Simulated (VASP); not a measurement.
# C (Fd-3m) in VASP: notebook, part 2 of 2

VASP 6.6.1. The steps go on from the part before.

### 3 Relaxation of cell and atoms, PBE, target pressure 2.4 GPa, at which the enthalpy is minimised

INCAR reads:

```
SYSTEM = C
  ALGO = Normal
  EDIFF = 1E-7
  EDIFFG = -0.004
  ENCUT = 600
  GGA = PE
  GGA_COMPAT = .False.
  IBRION = 2
  ISIF = 3
  ISMEAR = 0
  LASPH = .True.
  LCHARG = .False.
  LREAL = .False.
  LWAVE = .False.
  NELM = 120
  NELMIN = 4
  NSW = 70
  PREC = Accurate
  PSTRESS = 24.0
  SIGMA = 0.02
```

KPOINTS reads:

```
k-points
0
Gamma
  18 18 18
  0 0 0
```

POSCAR reads:

```
C
1.0
    0.0000000000      1.7803891387      1.7803891387
    1.7803891387      0.0000000000      1.7803891387
    1.7803891387      1.7803891387      0.0000000000
C
2
Direct
    0.0000000000      0.0000000000      0.0000000000
    0.2500000000      0.2500000000      0.2500000000
```

Potentials or basis: VASP PAW PBE potentials, release 64 (C).

The run is started by

```bash
cat potpaw_PBE.64/C/POTCAR > POTCAR
mpirun -np 1 vasp_std > vasp.out
```

OUTCAR:

```text
SYSTEM = C
   EDIFF = 1E-7
   EDIFFG = -0.004
   ENCUT = 600
   GGA = PE
   IBRION = 2
   ISIF = 3
   ISMEAR = 0
   LASPH = .True.
   LREAL = .False.
   NELM = 120
   NELMIN = 4
   NSW = 70
   PREC = Accurate
   PSTRESS = 24.0

 ion  position               nearest neighbor table
   1  0.000  0.000  0.000-   2 1.54   2 1.54   2 1.54   2 1.54
   2  0.250  0.250  0.250-   1 1.54   1 1.54   1 1.54   1 1.54

  LATTYP: Found a face centered cubic cell.
 ALAT       =     3.5607782774

  Lattice vectors:

 A1 = (   0.0000000000,   1.7803891387,   1.7803891387)
 A2 = (   1.7803891387,   0.0000000000,   1.7803891387)
 A3 = (   1.7803891387,   1.7803891387,   0.0000000000)

Analysis of symmetry for initial positions (statically):
=====================================================================
 Subroutine PRICEL returns:
 Original cell was already a primitive cell.

 Routine SETGRP: Setting up the symmetry group for a
 face centered cubic supercell.

 Subroutine GETGRP returns: Found 48 space group operations
 (whereof 24 operations were pure point group operations)
 out of a pool of 48 trial point group operations.

The static configuration has the point symmetry T_d .
 The point group associated with its full space group is O_h .

Analysis of symmetry for dynamics (positions and initial velocities):
=====================================================================
 Subroutine PRICEL returns:
 Original cell was already a primitive cell.

 Routine SETGRP: Setting up the symmetry group for a
 face centered cubic supercell.

 Subroutine GETGRP returns: Found 48 space group operations
 (whereof 24 operations were pure point group operations)
 out of a pool of 48 trial point group operations.

The dynamic configuration has the point symmetry T_d .
 The point group associated with its full space group is O_h .

 Subroutine INISYM returns: Found 48 space group operations
 (whereof 24 operations are pure point group operations),
 and found     1 'primitive' translations

----------------------------------------------------------------------------------------

                                     Primitive cell

  volume of cell :      11.2869

  direct lattice vectors                    reciprocal lattice vectors
     0.000000000  1.780389139  1.780389139    -0.280837480  0.280837480  0.280837480
     1.780389139  0.000000000  1.780389139     0.280837480 -0.280837480  0.280837480
     1.780389139  1.780389139  0.000000000     0.280837480  0.280837480 -0.280837480

  length of vectors
     2.517850466  2.517850466  2.517850466     0.486424785  0.486424785  0.486424785

  position of ions in fractional coordinates (direct lattice)
     0.000000000  0.000000000  0.000000000
     0.250000000  0.250000000  0.250000000

  ion indices of the primitive-cell ions
   primitive index   ion index
                 1           1
                 2           2

----------------------------------------------------------------------------------------

 KPOINTS: k-points

Automatic generation of k-mesh.
 Grid dimensions read from file:
 generate k-points for:   18   18   18

 Generating k-lattice:

  Cartesian coordinates                     Fractional coordinates (reciprocal lattice)
[... 46 lines left out ...]
   dimension x,y,z NGXF=    40 NGYF=   40 NGZF=   40
   ions per type =               2
   NGX,Y,Z   is equivalent  to a cutoff of  13.21, 13.21, 13.21 a.u.
   NGXF,Y,Z  is equivalent  to a cutoff of  26.41, 26.41, 26.41 a.u.
 SYSTEM =  C
   PREC   = accura    normal or accurate (medium, high low for compatibility)
   ISTART =      0    job   : 0-new  1-cont  2-samecut
   ICHARG =      2    charge: 1-file 2-atom 10-const
   ISPIN  =      1    spin polarized calculation?
   LNONCOLLINEAR =      F non collinear calculations
   LSORBIT =      F    spin-orbit coupling
   LASPH  =      T    aspherical Exc in radial PAW
   ENCUT  =  600.0 eV  44.10 Ry    6.64 a.u.   5.03  5.03  5.03*2*pi/ulx,y,z
   NELM   =    120;   NELMIN=  4; NELMDL= -5     # of ELM steps
   EDIFF  = 0.1E-06   stopping-criterion for ELM
   LREAL  =      F    real-space projection
   EDIFFG = -.4E-02   stopping-criterion for IOM
   NSW    =     70    number of steps for IOM
   IBRION =      2    ionic relax: 0-MD 1-quasi-New 2-CG
   NFREE  =      1    steps in history (QN), initial steepest desc. (CG)
   ISIF   =      3    stress and relaxation
   ISYM   =      2    0-nonsym 1-usesym 2-fastsym
   POTIM  = 0.5000    time-step for ionic-motion
   TEBEG  =    0.0;   TEEND  =   0.0 temperature during run
   PSTRESS=   24.0 pullay stress
   NELECT =       8.0000    total number of electrons
   NUPDOWN=      -1.0000    fix difference up-down
   EMIN   =  10.00;   EMAX   =-10.00  energy-range for DOS
   EFERMI =   0.00;   METHOD = LEGACY
   ISMEAR =     0;   SIGMA  =   0.02  broadening in eV -4-tet -1-fermi 0-gaus
   EFERMI_NEDOS =   21; number of points for ismear=-14 and -15
   IALGO  =     38    algorithm
   IMIX   =      4    mixing-type and parameters
     AMIX     =   0.40;   BMIX     =  1.00
     AMIX_MAG =   1.60;   BMIX_MAG =  1.00
  volume/ion in A,a.u.               =       5.64        38.08
  Fermi-wavevector in a.u.,A,eV,Ry     =   1.459643  2.758325 28.987985  2.130557
  Thomas-Fermi vector in A             =   2.576186
   LORBIT       =      0    0 simple, 1 ext, 2 COOP (PROOUT), +10 PAW based schemes
   GGA     = PE    functional components
   LHFCALC =     F    Hartree Fock is set to
   AEXX    =    0.0000 exact exchange contribution
   IVDW    =     0    specifies the selected vdW correction
   LEPSILON=     F    determine dielectric tensor
   LRPA    =     F    only Hartree local field effects (RPA)
 conjugate gradient relaxation of ions
 non-spin polarized calculation
 Gauss-broadening in eV      SIGMA  =   0.02
  energy-cutoff  :      600.00
  volume of cell :       11.29
 maximum number of plane-waves:       388
   NGX =  9   NGY =  9   NGZ =  9

--------------------------------------- Ionic step        1  -------------------------------------------

 number of electron       7.9999999 magnetization

 Free energy of the ion-electron system (eV)
  ---------------------------------------------------
  ext. energy  EPLUGINS =         0.00000000
  ---------------------------------------------------
  free energy    TOTEN  =       -18.18879419 eV

  energy without entropy =      -18.18879419  energy(sigma->0) =      -18.18879419

------------------------ aborting loop because EDIFF is reached ----------------------------------------

  FORCE on cell =-STRESS in cart. coord.  units (eV):
  Direction    XX          YY          ZZ          XY          YZ          ZX
  --------------------------------------------------------------------------------------
  -------------------------------------------------------------------------------------
  Total        0.2830649      0.2830649      0.2830649     -0.0000000      0.0000000     -0.0000000
  in kB       40.1810988     40.1810988     40.1810988     -0.0000000      0.0000000     -0.0000000
  external PRESSURE =      16.1810988 kB  Pullay stress =      24.0000000 kB
[... 63 lines left out ...]
--------------------------------------- Ionic step        3  -------------------------------------------

 number of electron       7.9999999 magnetization

 Free energy of the ion-electron system (eV)
  ---------------------------------------------------
  ext. energy  EPLUGINS =         0.00000000
  ---------------------------------------------------
  free energy    TOTEN  =       -18.18961329 eV

  energy without entropy =      -18.18961329  energy(sigma->0) =      -18.18961329

 E-fermi :   9.9515     XC(G=0): -13.2577

 val. band max:        9.7486948409   @ k =   0.0000   0.0000   0.0000
 cond. band min:      13.9002898138   @ k =   0.3889   0.3889   0.0000
 fundamental gap:      4.1515949729
 Fermi energy:         9.9514601637

 k-point     1 :       0.0000    0.0000    0.0000
  band No.  band energies     occupation
      1     -11.7465      2.00000
      2       9.7487      2.00000
      3       9.7487      2.00000
      4       9.7487      2.00000
      5      15.3428      0.00000
      6      15.3428      0.00000
      7      15.3428      0.00000
      8      23.1121      0.00000
[... 243 lines left out ...]
 k-point    24 :      -0.2222    0.0556    0.0000
  band No.  band energies     occupation
      1     -10.0785      2.00000
      2       3.5028      2.00000
      3       7.2917      2.00000
      4       8.3980      2.00000
      5      17.1439      0.00000
      6      17.9646      0.00000
      7      18.0672      0.00000
      8      24.1270      0.00000

 [... further k-points ...]

------------------------ aborting loop because EDIFF is reached ----------------------------------------

  FORCE on cell =-STRESS in cart. coord.  units (eV):
  Direction    XX          YY          ZZ          XY          YZ          ZX
  --------------------------------------------------------------------------------------
  -------------------------------------------------------------------------------------
  Total        0.1705210      0.1705210      0.1705210      0.0000000      0.0000000      0.0000000
  in kB       24.1179472     24.1179472     24.1179472      0.0000000      0.0000000      0.0000000
  external PRESSURE =       0.1179472 kB  Pullay stress =      24.0000000 kB
[... 21 lines left out ...]
  energy  without entropy=      -18.1896132885  energy(sigma->0) =      -18.18961329

  enthalpy is  TOTEN    =       -18.0199261859 eV   P V=        0.1696871025

 reached required accuracy - stopping structural energy minimisation
```

OSZICAR:

```text
N       E                     dE             d eps       ncg     rms          rms(c)
DAV:   1     0.261167504696E+01    0.26117E+01   -0.54813E+03  3224   0.111E+03
[... 18 lines left out ...]
DAV:   6    -0.181900673947E+02    0.15545E-07   -0.11418E-09  1560   0.388E-04
   2 F= -.18019595E+02 E0= -.18019595E+02  d E =0.125296E-03
       N       E                     dE             d eps       ncg     rms          rms(c)
DAV:   1    -0.181897080717E+02    0.35934E-03   -0.65911E-03  3736   0.847E-01    0.734E-02
DAV:   2    -0.181896396182E+02    0.68453E-04   -0.55855E-05  3456   0.739E-02    0.381E-02
DAV:   3    -0.181896132339E+02    0.26384E-04   -0.56477E-05  3392   0.598E-02    0.598E-03
DAV:   4    -0.181896132885E+02   -0.54593E-07   -0.11040E-07  3144   0.467E-03
   3 F= -.18019926E+02 E0= -.18019926E+02  d E =-.205468E-03
```

It took 64 s on 1 thread of Intel Xeon (Emerald Rapids), shared host; peak memory 0.13 GiB.

Results:

* Free energy: -18.1896 eV
* Relaxed volume: 5.66 Å³/atom
* Relaxed cell: a = 2.521 Å, b = 2.521 Å, c = 2.521 Å, α = 60.00°, β = 60.00°, γ = 60.00°
* Space group after relaxing (to 0.1 Å): Fd-3m (No. 227)
* Energy change on relaxing (the run minimises the enthalpy): -0.4 meV/atom
* Ionic steps: 3
* Pressure after relaxing: 2.4 GPa
* Band gap on the k mesh: 4.15 eV (least direct gap 5.59 eV)

Step by step:
```tsv
step	energy change (eV)	largest force (eV/Å)	pressure (GPa)	volume (Å³)
1	0.0000	0.0000	4.02	11.29
2	-0.0013	0.0000	0.39	11.38
3	-0.0008	0.0000	2.41	11.33
```

Final structure:
```cif
data_structure
_symmetry_space_group_name_H-M 'P 1'
_symmetry_Int_Tables_number 1
_cell_length_a 2.5209
_cell_length_b 2.5209
_cell_length_c 2.5209
_cell_angle_alpha 60.000
_cell_angle_beta 60.000
_cell_angle_gamma 60.000
_cell_volume 11.33
loop_
_atom_site_label
_atom_site_type_symbol
_atom_site_fract_x
_atom_site_fract_y
_atom_site_fract_z
_atom_site_occupancy
C1 C 0.00000 0.00000 0.00000 1
C2 C 0.25000 0.25000 0.25000 1
```

Levels at points of the mesh, in eV from the valence-band top:
```tsv
k point	band 2	band 3	band 4	band 5	band 6	band 7
(0.00, 0.00, 0.00)	0.00	0.00	0.00	5.59	5.59	5.59
(0.50, 0.00, 0.00)	-13.39	-2.80	-2.80	8.46	8.46	8.87
(0.50, 0.50, 0.00)	-12.77	-6.31	-6.31	4.76	4.76	16.82
```

Caveat: the cell is relaxed towards a set pressure, so the run minimises the enthalpy, not the energy. A k mesh can miss the band edges.

### 4 Relaxation of cell and atoms, PBE, target pressure 4 GPa, at which the enthalpy is minimised

INCAR reads:

```
SYSTEM = C
PREC = Accurate
ENCUT = 600
EDIFF = 1E-7
ISMEAR = 0
SIGMA = 0.02
LREAL = .FALSE.
LASPH = .TRUE.
NELM = 120
ALGO = Normal
ISIF = 3
LWAVE = .FALSE.
LCHARG = .FALSE.
GGA = PE
IBRION = 2
NSW = 70
EDIFFG = -0.004
PSTRESS = 40.0
GGA_COMPAT = .FALSE.
NELMIN = 4
```

KPOINTS reads:

```
regular mesh
0
G
  18 18 18
  0 0 0
```

POSCAR is that of step 3.

The run is started by

```bash
cat potpaw_PBE.64/C/POTCAR > POTCAR
mpirun -np 1 vasp_std > vasp.out
```

Wall time 17 s (1 thread of Intel Xeon 8481C, shared host); peak memory 0.13 GiB.

The run converged. Its results:

- Free energy: -18.1888 eV
- Pressure after relaxing: 4.0 GPa
- Band gap on the k mesh: 4.16 eV (least direct gap 5.60 eV)

Final structure:
```
CELL_PARAMETERS angstrom
0.00000 1.78039 1.78039
1.78039 0.00000 1.78039
1.78039 1.78039 0.00000
ATOMIC_POSITIONS crystal
C 0.00000 0.00000 0.00000
C 0.25000 0.25000 0.25000
```

Levels at points of the mesh, in eV from the valence-band top:
```
           k point  band 1  band 2  band 3  band 4  band 5  band 6  band 7  band 8
(0.00, 0.00, 0.00)  -21.54    0.00    0.00    0.00    5.60    5.60    5.60   13.45
(0.50, 0.00, 0.00)  -15.74  -13.43   -2.81   -2.81    8.48    8.48    8.92   15.74
(0.50, 0.50, 0.00)  -12.80  -12.80   -6.33   -6.33    4.77    4.77   16.88   16.88
```

Caveat: the relaxation stopped at its first step, so nothing moved; the cell is relaxed towards a set pressure, so the run minimises the enthalpy, not the energy.

### 5 Relaxation of cell and atoms, PBE, target pressure 6 GPa, at which the enthalpy is minimised

INCAR reads:

```
PREC = Accurate
ENCUT = 600
EDIFF = 1E-7
ISMEAR = 0
SIGMA = 0.02
LREAL = False
LASPH = True
NELM = 120
ALGO = Normal
ISIF = 3
LWAVE = False
LCHARG = False
GGA = PE
IBRION = 2
NSW = 70
EDIFFG = -0.004
PSTRESS = 60.0
GGA_COMPAT = False
NELMIN = 4
```

KPOINTS reads:

```
Automatic mesh
0
Gamma
  18 18 18
```

POSCAR is that of step 4.

The run is started by

```bash
cat potpaw_PBE.64/C/POTCAR > POTCAR
mpirun -np 1 vasp_std > vasp.out
```

It took 38 s on 1 thread of Intel Xeon (Emerald Rapids), shared host; peak memory 0.13 GiB.

The run converged. Its results:

```
Free energy                                                : -18.1872 eV
Relaxed volume                                             : 5.62 Å³/atom
Relaxed cell                                               : a = 2.514 Å, b = 2.514 Å, c = 2.514 Å, α = 60.00°, β = 60.00°, γ = 60.00°
Space group after relaxing (to 0.1 Å)                      : Fd-3m (No. 227)
Energy change on relaxing (the run minimises the enthalpy) : +0.8 meV/atom
Ionic steps                                                : 3
Pressure after relaxing                                    : 6.0 GPa
Band gap on the k mesh                                     : 4.17 eV (least direct gap 5.62 eV)
```

Step by step:
```
step  energy change (eV)  largest force (eV/Å)  pressure (GPa)  volume (Å³)
   1              0.0000                0.0000            4.02        11.29
   2              0.0045                0.0000            8.63        11.17
   3              0.0016                0.0000            6.01        11.24
```

Final structure:
```xyz
2
Lattice="0.0000 1.7778 1.7778 1.7778 0.0000 1.7778 1.7778 1.7778 0.0000" Properties=species:S:1:pos:R:3 pbc="T T T"
C     0.0000    0.0000    0.0000
C     0.8889    0.8889    0.8889
```

Levels at points of the mesh, in eV from the valence-band top:
```csv
k point,band 1,band 2,band 3,band 4,band 5,band 6,band 7,band 8
"(0.00, 0.00, 0.00)",-21.60,0.00,0.00,0.00,5.62,5.62,5.62,13.55
"(0.50, 0.00, 0.00)",-15.77,-13.48,-2.82,-2.82,8.50,8.50,8.98,15.78
"(0.50, 0.50, 0.00)",-12.83,-12.83,-6.36,-6.36,4.78,4.78,16.95,16.95
```

Caveat: the cell is relaxed towards a set pressure, so the run minimises the enthalpy, not the energy. A k mesh can miss the band edges.

### 6 Relaxation of cell and atoms, PBE, target pressure 0.96 GPa, at which the enthalpy is minimised

This run uses another cell than the first one, of 5.66 Å³/atom.

INCAR reads:

```
PREC = Accurate
ENCUT = 600
EDIFF = 1E-7
ISMEAR = 0
SIGMA = 0.02
LREAL = F
LASPH = T
NELM = 120
ALGO = Normal
ISIF = 3
LWAVE = F
LCHARG = F
GGA = PE
IBRION = 2
NSW = 70
EDIFFG = -0.004
PSTRESS = 9.6
GGA_COMPAT = F
NELMIN = 4
```

KPOINTS reads:

```
regular mesh
0
Gamma
  18 18 18
```

POSCAR reads:

```
C
1.0
    0.0000000000      1.7825294524      1.7825294524
    1.7825294524      0.0000000000      1.7825294524
    1.7825294524      1.7825294524      0.0000000000
C
2
Direct
    0.0000000000      0.0000000000      0.0000000000
    0.2500000000      0.2500000000      0.2500000000
```

Potentials or basis: VASP PAW PBE potentials, release 64 (C).

The run is started by

```bash
cat potpaw_PBE.64/C/POTCAR > POTCAR
mpirun -np 1 vasp_std > vasp.out
```

Wall time 26 s (1 thread of Intel Xeon (Emerald Rapids), shared host); peak memory 0.13 GiB.

The run converged. Its results:

```yaml
Free_energy: -18.1902 eV
Relaxed_volume: 5.68 Å³/atom
Relaxed_cell: a = 2.524 Å, b = 2.524 Å, c = 2.524 Å, α = 60.00°, β = 60.00°, γ = 60.00°
Space_group_after_relaxing_to_0.1_Å: Fd-3m (No. 227)
Energy_change_on_relaxing_the_run_minimises_the_enthalpy: -0.2 meV/atom
Ionic_steps: 3
Pressure_after_relaxing: 1.0 GPa
Band_gap_on_the_k_mesh: 4.14 eV (least direct gap 5.59 eV)
```

The path:
```tsv
step	energy change (eV)	largest force (eV/Å)	pressure (GPa)	volume (Å³)
1	0.0000	0.0000	2.41	11.33
2	-0.0004	0.0000	-0.81	11.41
3	-0.0004	0.0000	0.97	11.36
```

Final structure:
```
CELL_PARAMETERS angstrom
0.00000 1.78448 1.78448
1.78448 0.00000 1.78448
1.78448 1.78448 0.00000
ATOMIC_POSITIONS crystal
C 0.00000 0.00000 0.00000
C 0.25000 0.25000 0.25000
```

Levels at points of the mesh, in eV from the valence-band top:
```
           k point  band 2  band 3  band 4  band 5  band 6  band 7
(0.00, 0.00, 0.00)    0.00    0.00    0.00    5.59    5.59    5.59
(0.50, 0.00, 0.00)  -13.35   -2.79   -2.79    8.45    8.45    8.82
(0.50, 0.50, 0.00)  -12.75   -6.29   -6.29    4.76    4.76   16.78
```

Caveat: the cell is relaxed towards a set pressure, so the run minimises the enthalpy, not the energy. Zero-point motion and thermal expansion aren't in these numbers.

### 7 Summary

```csv
task,cell,k mesh,gap on the mesh (eV),pressure (GPa)
single point,"a = 2.518 Å, angles 60.0°, 2 atoms",12 × 12 × 12,4.16,4.0
relaxation of cell and atoms,"relaxed to 2.4 GPa from a = 2.518 Å, angles 60.0°, 2 atoms",18 × 18 × 18,4.15,2.4
relaxation of cell and atoms,"relaxed to 4 GPa from a = 2.518 Å, angles 60.0°, 2 atoms",18 × 18 × 18,4.16,4.0
relaxation of cell and atoms,"relaxed to 6 GPa from a = 2.518 Å, angles 60.0°, 2 atoms",18 × 18 × 18,4.17,6.0
relaxation of cell and atoms,"relaxed to 0.96 GPa from a = 2.521 Å, angles 60.0°, 2 atoms",18 × 18 × 18,4.14,1.0
```

Alike in all rows: level PBE; potentials or basis VASP PAW PBE potentials, release 64 (C); no spin polarisation; cutoff (eV) 600; smearing gaussian 0.02 eV.

Caveats: the cell is relaxed towards a set pressure, so the run minimises the enthalpy, not the energy (at least some runs); the cell stands under pressure (at least some runs); the relaxation stopped at its first step, so nothing moved (at least some runs).

Total energies depend on the potentials used, so only differences within one code and one set of settings carry meaning.
